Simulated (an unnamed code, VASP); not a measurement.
WSe2: VASP beside the unnamed code

File INCAR:

```
PREC     = Accurate       # precision mode
ENCUT    = 520            # plane-wave cutoff, eV
EDIFF    = 1E-6           # SCF threshold, eV
ISMEAR   = 0              # smearing method
SIGMA    = 0.05           # smearing width, eV
LREAL    = False          # projectors in reciprocal space
LASPH    = True           # aspherical terms in the spheres
NELM     = 60             # most SCF steps
ALGO     = Normal         # electronic algorithm
ISIF     = 2              # what is computed and relaxed
LWAVE    = False          # write WAVECAR
LCHARG   = True           # write CHGCAR
LDIPOL   = True         
IDIPOL   = 3            
DIPOL    = 0.5 0.5 0.393
GGA      = PE             # functional
IVDW     = 12             # dispersion correction
LELF     = True           # ELF
LVHAR    = True         
LVACPOTAV= True         
NBANDS   = 35             # bands
```

Contents of KPOINTS:

```
Automatic mesh
0
Gamma
  9 9 1
```

File POSCAR:

```
WSe2
1.0
    3.2854929709      0.0000000000      0.0000000000
   -1.6427464855      2.8453203767      0.0000000000
    0.0000000000      0.0000000000     24.2386466774
Se W
4 2
Direct
    0.3333333333      0.6666666667      0.1856539294
    0.3333333333      0.6666666667      0.3246601777
    0.3333333333      0.6666666667      0.4620440855
    0.3333333333      0.6666666667      0.6010503338
    0.6666666667      0.3333333333      0.2551570536
    0.0000000000      1.0000000000      0.5315472097
```

Input for the unnamed code:

```yaml
crystal:
  lattice:
    - [3.2854929709, 0.0, 0.0]
    - [-1.6427464855, 2.8453203767, 0.0]
    - [0.0, 0.0, 24.2386466774]
  atoms:
    - { symbol: Se, position: [0.3333333333, 0.6666666667, 0.1856539294] }
    - { symbol: W, position: [0.6666666667, 0.3333333333, 0.2551570536] }
    - { symbol: Se, position: [0.3333333333, 0.6666666667, 0.3246601777] }
    - { symbol: Se, position: [0.3333333333, 0.6666666667, 0.4620440855] }
    - { symbol: W, position: [0.0, 1.0, 0.5315472097] }
    - { symbol: Se, position: [0.3333333333, 0.6666666667, 0.6010503338] }
basis:
  ecutwfc: 420
kpoints:
  mp_grid: { grid: [9, 9, 1] }
hamiltonian:
  xc: pbe
  pseudopotentials: { kind: paw, paw: { folder: soft_1 } }
  dispersion: d3bj
scf:
  occupations: { method: gaussian, width: 0.05 }
output:
  forces: true
  eigenvalues: true
efield:
  axis: 3
  dipole_correction: true
  ramp_width: 0.04
```

Alike in both runs: task single point; functional PBE; dispersion D3(BJ); k mesh 9 × 9 × 1; occupations gaussian, width 0.05 eV; no spin polarisation.

|  | VASP | unnamed code |
| --- | --- | --- |
| version | VASP 6.6.1 | unnamed code |
| potentials or method | VASP PAW PBE potentials, release 64 (Se, W_sv) | scalar-relativistic, plane waves, PAW |
| plane-wave cutoff (eV) | 520 | 420 |
| valence electrons in the cell | 52 | 92 |

```tsv
	VASP	unnamed code	unnamed code less VASP
gap on the k mesh at the Fermi level (eV)	1.47	1.47	+0.004
least direct gap on the mesh (eV)	1.67	1.68	+0.003
rms of the force components (eV/Å)	0.055	0.069	+0.0141
```

VASP's potentials hold 52 valence electrons a cell and the unnamed code's 92, so a difference there can come from the potentials and not from the codes.

Neither program's run includes spin-orbit coupling.

How long it took:

|  | VASP | unnamed code |
| --- | --- | --- |
| wall time | not given | 20 s |
| run on | 1 core | 2 threads |
| processor | Intel Xeon 6975P-C (Granite Rapids) | Arm Neoverse N1 |
| launch command | `mpirun -np 1 vasp_std > vasp.out` | `dft run input.yaml --threads 2 --pin off --max-ram 6144MiB --backend cpu --events-out ev --progress --plain --runs-dir out` |

Each run was timed once on a shared host, so it is rough. A time includes anything else that the run computed. The unnamed code was a development build. These times show the scale of the cost.
